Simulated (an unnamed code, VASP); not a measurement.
## GaBSb2 in VASP and in the unnamed code

File INCAR:

```
SYSTEM = GaBSb2
PREC = Accurate ; ENCUT = 500
EDIFF = 1E-6 ; ISMEAR = -1
SIGMA = 0.02 ; LREAL = .False.
LASPH = .True. ; NELM = 120
ALGO = Normal ; ISIF = 2
LWAVE = .False. ; LCHARG = .False.
GGA = PE ; NBANDS = 21
GGA_COMPAT = .False.
```

File KPOINTS:

```
Automatic mesh
0
Gamma
  6 6 6
  0 0 0
```

File POSCAR:

```
GaBSb2
1.0
    2.0105223719      1.1607756326      6.6608454664
   -2.0105223719      1.1607756326      6.6608454664
    0.0000000000     -2.3215512653      6.6608454664
B Ga Sb
1 1 2
Direct
    0.9990298534     -0.0009701466     -0.0009701466
    0.4989202954      0.4989202954      0.4989202954
    0.3673575981      0.3673575981      0.3673575981
    0.8846922531      0.8846922531      0.8846922531
```

Input for the unnamed code:

```yaml
crystal:
  lattice:
    - [2.0105223719, 1.1607756326, 6.6608454664]
    - [-2.0105223719, 1.1607756326, 6.6608454664]
    - [0.0, -2.3215512653, 6.6608454664]
  atoms:
    - { symbol: B, position: [0.9990298534, -0.0009701466, -0.0009701466] }
    - { symbol: Ga, position: [0.4989202954, 0.4989202954, 0.4989202954] }
    - { symbol: Sb, position: [0.3673575981, 0.3673575981, 0.3673575981] }
    - { symbol: Sb, position: [0.8846922531, 0.8846922531, 0.8846922531] }
kpoints:
  mp_grid: { grid: [6, 6, 6] }
hamiltonian:
  xc: pbe
  pseudopotentials: { kind: paw, source: dft }
scf:
  occupations: { method: fermi_dirac, width: 0.02 }
  n_extra_bands: 5
output:
  forces: true
  stress: true
  eigenvalues: true
```

Alike in both runs: task single point; functional PBE; k mesh 6 × 6 × 6; occupations fermi-dirac, width 0.02 eV; no spin polarisation.

|  | VASP | unnamed code |
| --- | --- | --- |
| version | VASP 6.6.1 | unnamed code |
| potentials or method | VASP PAW PBE potentials, release 64 (B, Ga_d, Sb) | plane waves |
| plane-wave cutoff (eV) | 500 | 1020 |
| valence electrons in the cell | 26 | 66 |

```tsv
	VASP	unnamed code	unnamed code less VASP
pressure (GPa)	1.9	1.7	-0.16
traceless stress, the component that is largest in VASP (GPa)	0.10	0.05	-0.055
rms of the force components (eV/Å)	0.090	0.092	+0.0025
```

Atom by atom the forces differ by 0.014 eV/Å (rms over components). The functional is the same, so the differences come from potentials, cutoffs and numerics. VASP's potentials hold 26 valence electrons a cell and the unnamed code's 66, so a difference there can come from the potentials and not from the codes.

Spin-orbit coupling is off throughout.

Cost of the runs:

|  | VASP | unnamed code |
| --- | --- | --- |
| wall time | not given | 18 s |
| run on | 1 core | 4 threads |
| processor | Intel Xeon Platinum 8488C (Sapphire Rapids) | Arm Neoverse N1 |
| launch command | `mpirun -np 1 vasp_std > vasp.out` | `dft run input.yaml --threads 4 --pin off --max-ram 3686MiB --backend cpu --events-out ev --progress --plain --runs-dir out` |

Each run was timed once on a shared host, so it is rough. A run may also have computed things that aren't shown. The unnamed code was a development build. These times show the scale of the cost.
